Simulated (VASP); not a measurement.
# InSe (C2/m) in VASP: a series of runs, part 2 of 2

VASP 6.6.1. Earlier steps stand in the parts before.

## Step 3: Single point, HSE06

This run uses another cell than the first one, of 28.56 Å³/atom.

Input file POSCAR:

```
InSe
1.0
    5.8263928781     -2.0546489550      0.0000000000
    5.8263928781      2.0546489550      0.0000000000
   -1.7232330140      0.0000000000      4.7713478577
In Se
2 2
Direct
    0.8882032500      0.8882032500      0.0468413600
    0.1117967500      0.1117967500      0.9531586400
    0.6609275900      0.6609275900      0.6689556200
    0.3390724100      0.3390724100      0.3310443800
```

Input file INCAR.step1:

```
PREC = Accurate
ENCUT = 520
EDIFF = 1E-5
ISMEAR = -1
SIGMA = 0.05
LREAL = False
LASPH = True
NELM = 80
ALGO = Normal
ISIF = 2
LWAVE = True
LCHARG = False
GGA = PE
NBANDS = 27
KPAR = 2
```

Input file INCAR.step2:

```
PREC = Accurate
ENCUT = 520
EDIFF = 1E-7
ISMEAR = -1
SIGMA = 0.05
LREAL = False
LASPH = True
NELM = 80
ALGO = Normal
ISIF = 2
LWAVE = False
LCHARG = False
GGA = PE
LHFCALC = True
HFSCREEN = 0.2079
PRECFOCK = Normal
ISTART = 1
NBANDS = 27
KPAR = 2
```

Input file KPOINTS:

```
regular mesh
0
Gamma
  4 4 3
```

Potentials or basis: VASP PAW PBE potentials, release 64 (In_d, Se).

Command:

```bash
$ cat potpaw_PBE.64/In_d/POTCAR potpaw_PBE.64/Se/POTCAR > POTCAR
$ cp INCAR.step1 INCAR
$ mpirun -np 2 vasp_std > vasp.out
$ cp INCAR.step2 INCAR
$ mpirun -np 2 vasp_std > vasp.out
```

OUTCAR:

```text
PREC = Accurate
   ENCUT = 520
   EDIFF = 1E-7
   ISMEAR = -1
   LREAL = False
   LASPH = True
   NELM = 80
   ISIF = 2
   GGA = PE
   LHFCALC = True
   HFSCREEN = 0.2079
   PRECFOCK = Normal
   ISTART = 1

 ion  position               nearest neighbor table
   1  0.888  0.888  0.047-   4 2.68   4 2.68   3 2.69   2 2.80   2 3.71   2 3.71
   2  0.112  0.112  0.953-   3 2.68   3 2.68   4 2.69   1 2.80   1 3.71   1 3.71
   3  0.661  0.661  0.669-   2 2.68   2 2.68   1 2.69
   4  0.339  0.339  0.331-   1 2.68   1 2.68   2 2.69

  LATTYP: Found a base centered monoclinic cell.
 ALAT       =    11.6527857562
 B/A-ratio  =     0.3526451096
 C/A-ratio  =     0.4353462338
 COS(beta)  =    -0.3396874117

  Lattice vectors:

 A1 = (   5.8263928781,  -2.0546489550,   0.0000000000)
 A2 = (   5.8263928781,   2.0546489550,   0.0000000000)
 A3 = (  -1.7232330140,   0.0000000000,   4.7713478577)

Analysis of symmetry for initial positions (statically):
=====================================================================
 Subroutine PRICEL returns:
 Original cell was already a primitive cell.
[... 171 lines left out ...]

  energy without entropy =      -17.06126592  energy(sigma->0) =      -17.06126592

 E-fermi :   4.4895     XC(G=0):  -7.5641

 val. band max:        3.4606716609   @ k =   0.5000   0.5000  -0.0000
 cond. band min:       5.5416526694   @ k =  -0.2500  -0.2500   0.3333
 fundamental gap:      2.0809810085
 Fermi energy:         4.4894900934

 k-point     1 :       0.0000    0.0000    0.0000
  band No.  band energies     occupation
      1     -12.7347      2.00000
      2     -12.6389      2.00000
      3     -12.4611      2.00000
      4     -12.4331      2.00000
      5     -12.3951      2.00000
      6     -12.3909      2.00000
[... 499 lines left out ...]
     26      11.6389      0.00000
     27      12.6306      0.00000

------------------------ aborting loop because EDIFF is reached ----------------------------------------

  FORCE on cell =-STRESS in cart. coord.  units (eV):
  Direction    XX          YY          ZZ          XY          YZ          ZX
  --------------------------------------------------------------------------------------
  -------------------------------------------------------------------------------------
  Total       -0.4015175     -0.1724807     -0.2199242      0.0000000      0.0000000     -0.0597515
  in kB       -5.6312737     -2.4190382     -3.0844308      0.0000000      0.0000000     -0.8380138
  external PRESSURE =      -3.7115809 kB  Pullay stress =       0.0000000 kB

 VOLUME and BASIS-vectors are now :
 -----------------------------------------------------------------------------
  energy-cutoff  :      520.00
  volume of cell :      114.24
      direct lattice vectors                 reciprocal lattice vectors
     5.826392878 -2.054648955  0.000000000     0.085816389 -0.243350573  0.030993681
     5.826392878  2.054648955  0.000000000     0.085816389  0.243350573  0.030993681
    -1.723233014  0.000000000  4.771347858     0.000000000  0.000000000  0.209584384

 POSITION                                       TOTAL-FORCE (eV/Angst)
 -----------------------------------------------------------------------------------
     10.26932      0.00000      0.22350        -0.100705      0.000000      0.005330
     -0.33977      0.00000      4.54785         0.100705      0.000000     -0.005330
      6.54888      0.00000      3.19182         0.023333      0.000000      0.104054
      3.38067      0.00000      1.57953        -0.023333      0.000000     -0.104054
 -----------------------------------------------------------------------------------
    total drift:                               -0.000000     -0.000000     -0.000000

  FREE ENERGIE OF THE ION-ELECTRON SYSTEM (eV)
  ---------------------------------------------------
  free  energy   TOTEN  =       -17.0612659188 eV

  energy  without entropy=      -17.0612659187  energy(sigma->0) =      -17.06126592
```

OUTCAR.step1:

```text
PREC = Accurate
   ENCUT = 520
   EDIFF = 1E-5
   ISMEAR = -1
   LREAL = False
   LASPH = True
[... 731 lines left out ...]
     -0.33977      0.00000      4.54785        -0.059540      0.000000      0.034994
      6.54888      0.00000      3.19182         0.007253      0.000000     -0.254755
      3.38067      0.00000      1.57953        -0.007253      0.000000      0.254755
 -----------------------------------------------------------------------------------
    total drift:                               -0.000000     -0.000000      0.000000

  FREE ENERGIE OF THE ION-ELECTRON SYSTEM (eV)
  ---------------------------------------------------
  free  energy   TOTEN  =       -14.0464320851 eV

  energy  without entropy=      -14.0464319475  energy(sigma->0) =      -14.04643202
```

Wall time 45 min (2 MPI ranks of Intel Xeon Platinum 8488C (Sapphire Rapids), shared host); peak memory 0.45 GiB.

Results:

```yaml
Free_energy: -17.0613 eV
Pressure: -0.4 GPa
Largest_force: 0.107 eV/Å
Band_gap_on_the_k_mesh: 2.08 eV (least direct gap 2.13 eV)
```

Forces on the atoms (eV/Å):
```
In  -0.101  0.000  0.005
In   0.101  0.000 -0.005
Se   0.023  0.000  0.104
Se  -0.023  0.000 -0.104
```

Stress tensor (GPa, compression positive):
```
-0.56  0.00 -0.08
 0.00 -0.24  0.00
-0.08  0.00 -0.31
```

Levels at points of the mesh, in eV from the valence-band top:
```csv
k point,band 17,band 18,band 19,band 20,band 21,band 22
"(0.00, 0.00, 0.00)",-2.16,-1.47,-1.25,3.55,3.74,4.49
"(0.50, 0.00, 0.00)",-1.99,-1.64,-1.23,2.40,3.22,4.49
"(0.50, 0.50, 0.00)",-1.31,-0.78,0.00,2.25,3.42,4.22
```

Caveat: the k points lie up to 0.44 Å⁻¹ apart; the PAW data sets were made with another functional, which shifts forces and pressure a little; spin-orbit coupling is left out, which moves the levels of the heavy elements.
